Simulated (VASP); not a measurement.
Set up this calculation in VASP 6.6.1, as the native input.

```yaml
Task: relaxation of cell and atoms
Functional: PBE
Potentials_or_basis: VASP PAW PBE potentials, release 64 (F)
Cutoff: 600 eV
k_mesh: 22 × 22 × 20
Occupations: fermi-dirac, width 0.08 eV
Spin: no spin polarisation
Target_pressure: 220 GPa
Dipole_correction: no
Further_INCAR_settings: ALGO = Normal; EDIFF = 1e-07; IBRION = 2; EDIFFG = -0.005; NSW = 60; ISIF = 3
```

The structure of F lies in POSCAR:

```
F
1.0
    1.8440160504      0.0000000000      0.0000000000
   -0.9220080252      1.5969647447      0.0000000000
    0.0000000000      0.0000000000      1.7333750874
F
1
Direct
    0.0000000000      0.0000000000      0.0000000000
```

The input as run:

INCAR

```
SYSTEM = F
PREC = Accurate
ENCUT = 600
EDIFF = 1E-7
ISMEAR = -1
SIGMA = 0.08
LREAL = .FALSE.
LASPH = .TRUE.
NELM = 120
ALGO = Normal
ISIF = 3
LWAVE = .FALSE.
LCHARG = .FALSE.
GGA = PE
IBRION = 2
NSW = 60
EDIFFG = -0.005
PSTRESS = 2200.0
GGA_COMPAT = .FALSE.
NELMIN = 4
```

KPOINTS

```
regular mesh
0
G
  22 22 20
  0 0 0
```

Potentials or basis: VASP PAW PBE potentials, release 64 (F).

The run is started by

```bash
$ cat potpaw_PBE.64/F/POTCAR > POTCAR
$ mpirun -np 1 vasp_std > vasp.out
```

Results of the run:

```json
{
 "Relaxed volume": "5.25 Å³/atom",
 "Relaxed cell": "a = 1.973 Å, b = 1.973 Å, c = 1.558 Å, α = 90.00°, β = 90.00°, γ = 120.00°",
 "Space group after relaxing (to 0.1 Å)": "P6/mmm (No. 191)",
 "Energy change on relaxing (the run minimises the enthalpy)": "-520.3 meV/atom",
 "Ionic steps": "8",
 "Pressure after relaxing": "220.0 GPa",
 "Band gap on the k mesh": "zero (an odd number of electrons rules out a gap without spin polarisation)"
}
```

Caveat: the cell is relaxed towards a set pressure, so the run minimises the enthalpy, not the energy; an odd number of electrons without spin polarisation forces a metal; a magnetic or distorted state may lie lower.

Wall time 110 s on 1 thread of Intel Xeon 8481C (shared host), peak memory 0.12 GiB.
